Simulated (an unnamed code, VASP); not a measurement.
## One calculation of TaAlMo3, two programs

INCAR

```
PREC = Accurate
ENCUT = 500
EDIFF = 1E-6
ISMEAR = 0
SIGMA = 0.1
LREAL = False
LASPH = True
NELM = 200
ALGO = Normal
ISIF = 2
LWAVE = False
LCHARG = False
ISPIN = 2
MAGMOM = 0 0 1 1 1
LORBIT = 11
LMAXMIX = 4
GGA = PE
NBANDS = 41
GGA_COMPAT = False
```

File KPOINTS:

```
Automatic mesh
0
Gamma
  6 6 4
```

The input POSCAR:

```
TaAlMo3
1.0
    5.2779319557      0.0000000000      0.0000000000
   -2.6389659779      4.5708231531      0.0000000000
    0.0000000000      0.0000000000      5.2833025347
Ta Al Mo
1 1 3
Direct
    0.0000000000      0.0000000000      0.5000000000
    0.0000000000      0.0000000000      0.0000000000
    0.5000000000      0.0000000000      0.5000000000
    0.0000000000      0.5000000000      0.5000000000
    0.5000000000      0.5000000000      0.5000000000
```

Input for the unnamed code:

```yaml
crystal:
  lattice:
    - [5.2779319557, 0.0, 0.0]
    - [-2.6389659779, 4.5708231531, 0.0]
    - [0.0, 0.0, 5.2833025347]
  atoms:
    - { symbol: Ta, position: [0.0, 0.0, 0.5] }
    - { symbol: Al, position: [0.0, 0.0, 0.0] }
    - { symbol: Mo, position: [0.5, 0.0, 0.5], spin: 1.0 }
    - { symbol: Mo, position: [0.0, 0.5, 0.5], spin: 1.0 }
    - { symbol: Mo, position: [0.5, 0.5, 0.5], spin: 1.0 }
basis:
  ecutwfc: 420
kpoints:
  mp_grid: { grid: [6, 6, 4] }
hamiltonian:
  xc: pbe
scf:
  occupations: { method: gaussian, width: 0.1 }
  lower_state_search: "off"
output:
  forces: true
  stress: true
  eigenvalues: true
  populations: true
magnetization:
  spin_polarized: true
```

Alike in both runs: task single point; functional PBE; k mesh 6 × 6 × 4; occupations gaussian, width 0.1 eV; collinear spin.

|  | VASP | unnamed code |
| --- | --- | --- |
| version | VASP 6.6.1 | unnamed code |
| potentials or method | VASP PAW PBE potentials, release 64 (Ta_sv_GW, Al, Mo_sv) | scalar-relativistic, plane waves, PAW |
| plane-wave cutoff (eV) | 500 | 420 |
| valence electrons in the cell | 58 | 58 |

|  | VASP | unnamed code | unnamed code less VASP |
| --- | --- | --- | --- |
| gap on the k mesh at the Fermi level (eV) | none | none | - |
| pressure (GPa) | 0.0 | 0.0 | +0.03 |
| traceless stress, the component that is largest in VASP (GPa) | -0.17 | -0.03 | +0.132 |
| net moment per atom (μB) | 0.00 | 0.00 | 0.000 |

A gap of «none» marks a metal or a gap that the smearing closes. The unnamed code's warnings: seeded moment not kept.

Spin-orbit coupling is off throughout.

Time and hardware:

- unnamed code: 9.7 s of wall time on 1 thread of an Intel Xeon 6975P-C (Granite Rapids), started by `dft run input.yaml --threads 1 --pin off --max-ram 2560MiB --backend cpu --events-out ev --progress --plain --runs-dir out`.

Each time is that of a single run on a shared host, so it is rough. A time includes anything else that the run computed. The unnamed code was a development build. These times show the scale of the cost.
